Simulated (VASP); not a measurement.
# Mg2CdN2 (P-3m1) in VASP: notebook, part 2 of 2

VASP 6.6.1. Earlier steps stand in the parts before.

### Step 4. Single point, LDA (strain +0.000 along x and y, -0.040 along z)

The input, INCAR:

```
SYSTEM = Mg2CdN2
PREC = Accurate ; ENCUT = 520
EDIFF = 1E-6 ; ISMEAR = 0
SIGMA = 0.03 ; LREAL = .FALSE.
LASPH = .TRUE. ; NELM = 60
ALGO = Normal ; ISIF = 2
LWAVE = .FALSE. ; LCHARG = .FALSE.
NBANDS = 21
```

The input, KPOINTS:

```
Automatic mesh
0
G
  12 12 6
  0 0 0
```

The input, POSCAR:

```
Mg2CdN2
1.0
    3.5528825911      0.0000000000      0.0000000000
   -1.7764412955      3.0768865806      0.0000000000
    0.0000000000      0.0000000000      5.7444777661
Mg Cd N
2 1 2
Direct
    0.6666666667      0.3333333333      0.1534420000
    0.3333333333      0.6666666667      0.8465580000
    0.0000000000      0.0000000000      0.5000000000
    0.6666666667      0.3333333333      0.7722310000
    0.3333333333      0.6666666667      0.2277690000
```

Potentials or basis: VASP PAW LDA potentials, release 64 (Mg, Cd, N).

The run is started by

```sh
cat potpaw_LDA.64/Mg/POTCAR potpaw_LDA.64/Cd/POTCAR potpaw_LDA.64/N/POTCAR > POTCAR
mpirun -np 1 vasp_std > vasp.out
```

OUTCAR:

```text
SYSTEM = Mg2CdN2
   PREC = Accurate
   ENCUT = 520
   EDIFF = 1E-6
   ISMEAR = 0
   LREAL = .FALSE.
   LASPH = .TRUE.
   NELM = 60
   ISIF = 2

 ion  position               nearest neighbor table
   1  0.667  0.333  0.153-   5 2.10   5 2.10   5 2.10   4 2.19   2 2.70   2 2.70   2 2.70   3 2.86
                             3 2.86   3 2.86
   2  0.333  0.667  0.847-   4 2.10   4 2.10   4 2.10   5 2.19   1 2.70   1 2.70   1 2.70   3 2.86
                             3 2.86   3 2.86
   3  0.000  0.000  0.500-   4 2.58   5 2.58   4 2.58   5 2.58   4 2.58   5 2.58   1 2.86   2 2.86
                             2 2.86   1 2.86   1 2.86   2 2.86
   4  0.667  0.333  0.772-   2 2.10   2 2.10   2 2.10   1 2.19   3 2.58   3 2.58   3 2.58
   5  0.333  0.667  0.228-   1 2.10   1 2.10   1 2.10   2 2.19   3 2.58   3 2.58   3 2.58

  LATTYP: Found a hexagonal cell.
 ALAT       =     3.5528825911
 C/A-ratio  =     1.6168498730

  Lattice vectors:

 A1 = (   3.5528825911,   0.0000000000,   0.0000000000)
 A2 = (  -1.7764412955,   3.0768865806,   0.0000000000)
 A3 = (   0.0000000000,   0.0000000000,   5.7444777661)

Analysis of symmetry for initial positions (statically):
=====================================================================
[... 184 lines left out ...]
 Fermi energy:         3.0955858686

 k-point     1 :       0.0000    0.0000    0.0000
  band No.  band energies     occupation
      1     -10.4001      2.00000
      2      -9.1439      2.00000
      3      -4.9069      2.00000
      4      -4.7335      2.00000
      5      -4.7335      2.00000
      6      -4.5693      2.00000
[... 565 lines left out ...]
     20      13.4039      0.00000
     21      13.5404      0.00000

 [... further k-points ...]

------------------------ aborting loop because EDIFF is reached ----------------------------------------

  FORCE on cell =-STRESS in cart. coord.  units (eV):
  Direction    XX          YY          ZZ          XY          YZ          ZX
  --------------------------------------------------------------------------------------
  -------------------------------------------------------------------------------------
  Total       -2.4062540     -2.4062540     -1.0030982     -0.0000000     -0.0000000      0.0000000
  in kB      -61.3916277    -61.3916277    -25.5924060     -0.0000000     -0.0000000      0.0000000
  external PRESSURE =     -49.4585538 kB  Pullay stress =       0.0000000 kB

 VOLUME and BASIS-vectors are now :
 -----------------------------------------------------------------------------
  energy-cutoff  :      520.00
  volume of cell :       62.80
      direct lattice vectors                 reciprocal lattice vectors
     3.552882591  0.000000000  0.000000000     0.281461595  0.162501927  0.000000000
    -1.776441295  3.076886581  0.000000000     0.000000000  0.325003855  0.000000000
     0.000000000  0.000000000  5.744477766     0.000000000  0.000000000  0.174080228

 POSITION                                       TOTAL-FORCE (eV/Angst)
 -----------------------------------------------------------------------------------
      1.77644      1.02563      0.88144         0.000000      0.000000      0.091331
     -0.00000      2.05126      4.86303         0.000000     -0.000000     -0.091331
      0.00000      0.00000      2.87224         0.000000      0.000000      0.000000
      1.77644      1.02563      4.43606         0.000000      0.000000     -0.149490
     -0.00000      2.05126      1.30841        -0.000000     -0.000000      0.149490
 -----------------------------------------------------------------------------------
    total drift:                                0.000000     -0.000000      0.000000

  FREE ENERGIE OF THE ION-ELECTRON SYSTEM (eV)
  ---------------------------------------------------
  free  energy   TOTEN  =       -25.3100518969 eV

  energy  without entropy=      -25.3100518969  energy(sigma->0) =      -25.31005190
```

It took 70 s on 1 thread of AMD EPYC 9R45 (Zen 5), shared host; peak memory 0.23 GiB.

Results:

```yaml
Free_energy: -25.3101 eV
Pressure: -4.9 GPa
Largest_force: 0.149 eV/Å
Band_gap_on_the_k_mesh: 0.53 eV (least direct gap 0.92 eV)
```

Forces on the atoms (eV/Å):
```
Mg   0.000  0.000  0.091
Mg   0.000  0.000 -0.091
Cd   0.000  0.000  0.000
N    0.000  0.000 -0.149
N    0.000  0.000  0.149
```

Levels at points of the mesh, in eV from the valence-band top:
| k point | band 10 | band 11 | band 12 | band 13 | band 14 | band 15 | band 16 | band 17 |
| --- | --- | --- | --- | --- | --- | --- | --- | --- |
| (0.00, 0.00, 0.00) | -0.53 | -0.50 | -0.50 | -0.39 | 0.53 | 4.09 | 7.17 | 8.63 |
| (0.50, 0.00, 0.00) | -2.58 | -1.75 | -1.04 | -0.23 | 3.60 | 4.12 | 4.97 | 7.20 |
| (0.00, 0.00, 0.50) | -0.81 | -0.81 | -0.19 | -0.19 | 2.97 | 3.11 | 7.82 | 8.87 |
| (0.50, 0.00, 0.50) | -1.39 | -1.17 | -0.95 | -0.57 | 2.94 | 3.13 | 6.57 | 7.65 |

Caveat: the cell differs from its parent crystal (strain +0.000 along x and y, -0.040 along z); the cell stands under tension; semilocal functionals underestimate gaps, and a narrow one can read as zero. A k mesh can miss the band edges.

### Step 5. Single point, LDA (strain -0.040 along x and y, +0.040 along z)

The input, INCAR:

```
ALGO = Normal
EDIFF = 1E-7
ENCUT = 520
GGA = CA
ISIF = 2
ISMEAR = 0
LASPH = T
LCHARG = F
LREAL = F
LWAVE = F
NBANDS = 21
NELM = 60
PREC = Accurate
SIGMA = 0.03
```

The input, KPOINTS:

```
k-points
0
Gamma
  12 12 6
```

POSCAR: that of step 4 with these lines changed.

```diff
@@ -2,5 +2,5 @@
 1.0
-    3.5528825911      0.0000000000      0.0000000000
-   -1.7764412955      3.0768865806      0.0000000000
-    0.0000000000      0.0000000000      5.7444777661
+    3.4107672875      0.0000000000      0.0000000000
+   -1.7053836437      2.9538111174      0.0000000000
+    0.0000000000      0.0000000000      6.2231842467
 Mg Cd N
```

The run is started by

```sh
cat potpaw_LDA.64/Mg/POTCAR potpaw_LDA.64/Cd/POTCAR potpaw_LDA.64/N/POTCAR > POTCAR
mpirun -np 1 vasp_std > vasp.out
```

Wall time 82 s (1 thread of AMD EPYC 9R45 (Zen 5), shared host); peak memory 0.23 GiB.

Results (log left out):

- Free energy: -25.1906 eV
- Pressure: -2.1 GPa
- Largest force: 0.213 eV/Å
- Band gap on the k mesh: 0.39 eV (least direct gap 0.57 eV)

Forces in eV/Å, atoms in the order of the input:
```
Mg   0.000  0.000  0.068
Mg   0.000  0.000 -0.068
Cd   0.000  0.000  0.000
N    0.000  0.000 -0.213
N    0.000  0.000  0.213
```

Stress tensor (GPa, compression positive):
```
 1.73  0.00  0.00
 0.00  1.73  0.00
 0.00  0.00 -9.87
```

Levels at points of the mesh, in eV from the valence-band top:
```tsv
k point	band 10	band 11	band 12	band 13	band 14	band 15	band 16	band 17
(0.00, 0.00, 0.00)	-0.26	-0.26	-0.18	-0.18	0.39	4.83	6.79	9.95
(0.50, 0.00, 0.00)	-2.54	-1.26	-1.02	-0.17	3.45	3.94	5.19	7.14
(0.00, 0.00, 0.50)	-0.42	-0.42	0.00	0.00	3.07	3.34	7.58	8.96
(0.50, 0.00, 0.50)	-1.47	-0.86	-0.67	-0.65	2.82	2.90	6.77	7.63
```

Caveat: the cell differs from its parent crystal (strain -0.040 along x and y, +0.040 along z); the stress differs along the axes, from -10 to 2 GPa; semilocal functionals underestimate gaps, and a narrow one can read as zero. A k mesh can miss the band edges.

### Step 6. Overview

```tsv
cell	gap on the mesh (eV)	pressure (GPa)	largest force (eV/Å)
a = 3.553, b = 3.553, c = 5.505 Å, angles 90.0, 90.0, 120.0°, 5 atoms	0.71	0.0	0.41
a = 3.411, b = 3.411, c = 5.984 Å, angles 90.0, 90.0, 120.0°, 5 atoms	0.73	1.8	0.23
a = 3.553, b = 3.553, c = 5.744 Å, angles 90.0, 90.0, 120.0°, 5 atoms	0.53	-4.9	0.15
a = 3.411, b = 3.411, c = 6.223 Å, angles 90.0, 90.0, 120.0°, 5 atoms	0.39	-2.1	0.21
```

Alike in all rows: task single point; level LDA; potentials or basis VASP PAW LDA potentials, release 64 (Mg, Cd, N); no spin polarisation; k mesh 12 × 12 × 6; cutoff (eV) 520; smearing gaussian 0.03 eV.

Caveats: semilocal functionals underestimate gaps, and a narrow one can read as zero; the stress differs along the axes, from -3 to 6 GPa (at least some runs); the stress differs along the axes, from -4 to 5 GPa (at least some runs); the cell stands under tension (at least some runs); the stress differs along the axes, from -10 to 2 GPa (at least some runs).

Total energies depend on the potentials used, so only differences within one code and one set of settings carry meaning.
